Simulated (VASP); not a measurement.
# Pr4O (P4/mmm) in VASP: a series of runs, part 2 of 2

VASP 6.6.1. Earlier steps stand in the parts before.

### 3 Relaxation of cell and atoms, PBE

This run uses another cell than the first one, of 26.04 Å³/atom.

INCAR

```
SYSTEM = Pr4O
ALGO = Normal
EDIFF = 1E-7
EDIFFG = -0.04
ENCUT = 600
GGA = PE
IBRION = 2
ISIF = 3
ISMEAR = 0
LASPH = .TRUE.
LCHARG = .FALSE.
LREAL = .FALSE.
LWAVE = .FALSE.
NELM = 80
NSW = 90
PREC = Accurate
SIGMA = 0.1
```

KPOINTS

```
k-points
0
G
  4 4 4
  0 0 0
```

POSCAR

```
Pr4O
1.0
    4.9773611900      0.0000000000      0.0000000000
    0.0000000000      4.9773611900      0.0000000000
    0.0000000000      0.0000000000      5.2558628000
Pr O
4 1
Direct
    0.7407732000      0.7407732000      0.5000000000
    0.2592268000      0.2592268000      0.5000000000
    0.2592268000      0.7407732000      0.5000000000
    0.7407732000      0.2592268000      0.5000000000
    0.5000000000      0.5000000000      0.0000000000
```

Potentials or basis: VASP PAW PBE potentials, release 64 (Pr, O).

Command:

```sh
$ cat potpaw_PBE.64/Pr/POTCAR potpaw_PBE.64/O/POTCAR > POTCAR
$ mpirun -np 1 vasp_std > vasp.out
```

OUTCAR:

```text
SYSTEM = Pr4O
   EDIFF = 1E-7
   EDIFFG = -0.04
   ENCUT = 600
   GGA = PE
   IBRION = 2
   ISIF = 3
   ISMEAR = 0
   LASPH = .TRUE.
   LREAL = .FALSE.
   NELM = 80
   NSW = 90
   PREC = Accurate

 ion  position               nearest neighbor table
   1  0.741  0.741  0.500-   3 2.40   4 2.40   3 2.58   4 2.58   2 3.39   2 3.52   2 3.52
   2  0.259  0.259  0.500-   3 2.40   4 2.40   3 2.58   4 2.58   1 3.39   1 3.52   1 3.52
   3  0.259  0.741  0.500-   1 2.40   2 2.40   2 2.58   1 2.58   4 3.39   4 3.52   4 3.52
   4  0.741  0.259  0.500-   1 2.40   2 2.40   2 2.58   1 2.58   3 3.39   3 3.52   3 3.52
   5  0.500  0.500  0.000-

  LATTYP: Found a simple tetragonal cell.
 ALAT       =     4.9773611900
 C/A-ratio  =     1.0559536669

  Lattice vectors:

 A1 = (   4.9773611900,   0.0000000000,   0.0000000000)
 A2 = (   0.0000000000,   4.9773611900,   0.0000000000)
 A3 = (   0.0000000000,   0.0000000000,   5.2558628000)

Analysis of symmetry for initial positions (statically):
=====================================================================
 Subroutine PRICEL returns:
[... 180 lines left out ...]
  Total       17.3446100     17.3446100    -12.6944284      0.0000000     -0.0000000      0.0000000
  in kB      213.4188563    213.4188563   -156.2001332      0.0000000     -0.0000000      0.0000000
  external PRESSURE =      90.2125264 kB  Pullay stress =       0.0000000 kB
[... 26 lines left out ...]
--------------------------------------- Ionic step        2  -------------------------------------------

 number of electron      58.0000000 magnetization

------------------------ aborting loop EDIFF was not reached (unconverged)  ----------------------------

  FORCE on cell =-STRESS in cart. coord.  units (eV):
  Direction    XX          YY          ZZ          XY          YZ          ZX
  --------------------------------------------------------------------------------------
  -------------------------------------------------------------------------------------
  Total       -8.6903189     -8.6903189    -14.5299626      0.0000000      0.0000000      0.0000000
  in kB      -89.4223421    -89.4223421   -149.5115767      0.0000000      0.0000000      0.0000000
  external PRESSURE =    -109.4520869 kB  Pullay stress =       0.0000000 kB
[... 1408 lines left out ...]
     33      10.0302      0.00598
     34      10.1919      0.00000

[... ionic steps 4 to 13 ...]

--------------------------------------- Ionic step       14  -------------------------------------------

 number of electron      58.0000007 magnetization

------------------------ aborting loop because EDIFF is reached ----------------------------------------
[... 73 lines left out ...]
--------------------------------------- Ionic step       16  -------------------------------------------

 number of electron      58.0000007 magnetization

 Free energy of the ion-electron system (eV)
  ---------------------------------------------------
  ext. energy  EPLUGINS =         0.00000000
  ---------------------------------------------------
  free energy    TOTEN  =       -30.36957076 eV

  energy without entropy =      -30.28920117  energy(sigma->0) =      -30.32938596

 E-fermi :  10.1854     XC(G=0): -12.2666

 val. band max:       10.1833985558   @ k =   0.2500   0.2500   0.0000
 cond. band min:      10.1871109719   @ k =   0.5000   0.0000   0.2500
 fundamental gap:      0.0037124161
 Fermi energy:        10.1853885065
[... 696 lines left out ...]
  FREE ENERGIE OF THE ION-ELECTRON SYSTEM (eV)
  ---------------------------------------------------
  free  energy   TOTEN  =       -30.3695707578 eV

  energy  without entropy=      -30.2892011679  energy(sigma->0) =      -30.32938596

 reached required accuracy - stopping structural energy minimisation
```

Wall time 53 min (1 thread of Intel Xeon 6975P-C (Granite Rapids), shared host); peak memory 0.35 GiB.

Results:

* Free energy: -30.3696 eV
* Relaxed volume: 18.39 Å³/atom
* Relaxed cell: a = 5.728 Å, b = 5.728 Å, c = 2.803 Å, α = 90.00°, β = 90.00°, γ = 90.00°
* Space group after relaxing (to 0.1 Å): P4/mmm (No. 123)
* Pressure after relaxing: -0.1 GPa
* Largest force after relaxing: 0.013 eV/Å
* Band gap on the k mesh: zero (bands 29 and 30 overlap by 0.26 eV)

Forces on the atoms (eV/Å):
```
Pr  -0.009 -0.009  0.000
Pr   0.009  0.009  0.000
Pr   0.009 -0.009  0.000
Pr  -0.009  0.009  0.000
O    0.000  0.000  0.000
```

Final structure:
```yaml
crystal:
  lattice:
    - [5.72787, 0.00000, 0.00000]
    - [0.00000, 5.72787, 0.00000]
    - [0.00000, 0.00000, 2.80313]
  atoms:
    - { symbol: Pr, position: [0.77278, 0.77278, 0.50000] }
    - { symbol: Pr, position: [0.22722, 0.22722, 0.50000] }
    - { symbol: Pr, position: [0.22722, 0.77278, 0.50000] }
    - { symbol: Pr, position: [0.77278, 0.22722, 0.50000] }
    - { symbol: O, position: [0.50000, 0.50000, 0.00000] }
```

Levels at points of the mesh, in eV from the Fermi level:
| k point | band 27 | band 28 | band 29 | band 30 | band 31 | band 32 |
| --- | --- | --- | --- | --- | --- | --- |
| (0.00, 0.00, 0.00) | -0.44 | -0.41 | -0.32 | -0.17 | -0.17 | 0.34 |
| (0.50, 0.00, 0.00) | -0.34 | -0.31 | -0.19 | -0.03 | 0.04 | 0.25 |
| (0.50, 0.50, 0.00) | -0.39 | -0.27 | 0.01 | 0.01 | 0.08 | 0.24 |
| (0.00, 0.00, 0.50) | -0.54 | -0.41 | -0.16 | 0.05 | 0.30 | 0.39 |
| (0.50, 0.00, 0.50) | -0.50 | -0.32 | -0.08 | 0.01 | 0.35 | 0.39 |
| (0.50, 0.50, 0.50) | -0.12 | -0.12 | -0.03 | -0.03 | 0.08 | 0.13 |

Caveat: the volume moved by over 15 % at a fixed basis, so the end points are rough; the highest band is partly filled, so the run has too few bands; spin-orbit coupling is left out, which moves the levels of the heavy elements; the run has no spin polarisation; semilocal functionals describe open f shells poorly, which spoils levels, moments and volumes. Spin polarisation is off, so any magnetic state and its effect on volume and gap are missing.

### 4 Single point, PBE

This run uses another cell than the first one, of 27.91 Å³/atom.

INCAR

```
SYSTEM = Pr4O
PREC = Accurate
ENCUT = 800
EDIFF = 1E-6
ISMEAR = 0
SIGMA = 0.1
LREAL = .False.
LASPH = .True.
NELM = 300
ALGO = All
ISIF = 2
LWAVE = .False.
LCHARG = .False.
GGA = PE
NBANDS = 37
GGA_COMPAT = .False.
LMAXMIX = 6
ISEARCH = 1
KPAR = 4
```

KPOINTS

```
regular mesh
0
Gamma
  4 4 4
  0 0 0
```

POSCAR

```
Pr4O
1.0
    6.6662945090      0.0000000000      0.0000000000
    0.0000000000      6.6662945090      0.0000000000
    0.0000000000      0.0000000000      3.1397441567
Pr O
4 1
Direct
    0.7421974576      0.7421974576      0.5000000000
    0.2578025424      0.2578025424      0.5000000000
    0.2578025424      0.7421974576      0.5000000000
    0.7421974576      0.2578025424      0.5000000000
    0.5000000000      0.5000000000      0.0000000000
```

Command:

```sh
$ cat potpaw_PBE.64/Pr/POTCAR potpaw_PBE.64/O/POTCAR > POTCAR
$ mpirun -np 4 vasp_std > vasp.out
```

It took 8.8 min on 4 MPI ranks of Intel Xeon 6975P-C (Granite Rapids), shared host; peak memory 0.58 GiB.

Results (log left out):

```
Free energy            : -27.3239 eV
Pressure               : -10.8 GPa
Largest force          : 0.635 eV/Å
Band gap on the k mesh : zero (bands 29 and 30 overlap by 0.20 eV)
```

Forces on the atoms (eV/Å):
```
Pr  -0.449 -0.449  0.000
Pr   0.449  0.449  0.000
Pr   0.449 -0.449  0.000
Pr  -0.449  0.449  0.000
O    0.000  0.000  0.000
```

Stress tensor (GPa, compression positive):
```
-10.49   0.00   0.00
  0.00 -10.49   0.00
  0.00   0.00 -11.38
```

Levels at points of the mesh, in eV from the Fermi level:
| k point | band 26 | band 27 | band 28 | band 29 | band 30 | band 31 | band 32 | band 33 |
| --- | --- | --- | --- | --- | --- | --- | --- | --- |
| (0.00, 0.00, 0.00) | -0.30 | -0.20 | -0.17 | -0.17 | -0.15 | -0.13 | 0.05 | 0.07 |
| (0.50, 0.00, 0.00) | -0.21 | -0.19 | -0.09 | -0.09 | -0.04 | 0.00 | 0.05 | 0.06 |
| (0.50, 0.50, 0.00) | -0.16 | -0.16 | -0.06 | -0.02 | -0.02 | 0.01 | 0.04 | 0.06 |
| (0.00, 0.00, 0.50) | -0.21 | -0.15 | -0.12 | -0.01 | 0.02 | 0.02 | 0.16 | 0.20 |
| (0.50, 0.00, 0.50) | -0.17 | -0.07 | -0.06 | -0.04 | 0.00 | 0.03 | 0.11 | 0.16 |
| (0.50, 0.50, 0.50) | -0.01 | 0.02 | 0.02 | 0.05 | 0.05 | 0.08 | 0.17 | 0.18 |

Caveat: the k points lie up to 0.50 Å⁻¹ apart; spin-orbit coupling is left out, which moves the levels of the heavy elements; the run has no spin polarisation; semilocal functionals describe open f shells poorly, which spoils levels, moments and volumes.

### 5 Overview

```tsv
task	cell	k mesh	cutoff (eV)	second try	gap on the mesh (eV)	pressure (GPa)	largest force (eV/Å)
single point	a = 6.550, b = 6.550, c = 3.275 Å, 5 atoms, atomic positions A	6 × 6 × 12	520	-	none	-10.7	0.56
relaxation of cell and atoms	relaxed from a = 4.977, b = 4.977, c = 5.256 Å, 5 atoms, atomic positions B	4 × 4 × 4	600	-	none	-0.1	0.01
single point	a = 6.666, b = 6.666, c = 3.140 Å, 5 atoms, atomic positions C	4 × 4 × 4	800	not_converged	none	-10.8	0.64
```

Alike in all rows: level PBE; potentials or basis VASP PAW PBE potentials, release 64 (Pr, O); no spin polarisation; smearing gaussian 0.1 eV.

Caveats: some runs use coarse meshes; spin-orbit coupling is left out, which moves the levels of the heavy elements; the run has no spin polarisation; semilocal functionals describe open f shells poorly, which spoils levels, moments and volumes; the highest band is partly filled, so the run has too few bands (at least some runs); the cell stands under tension (at least some runs); the volume moved by over 15 % at a fixed basis, so the end points are rough (at least some runs).

Absolute energies hang on the potentials; compare differences alone.
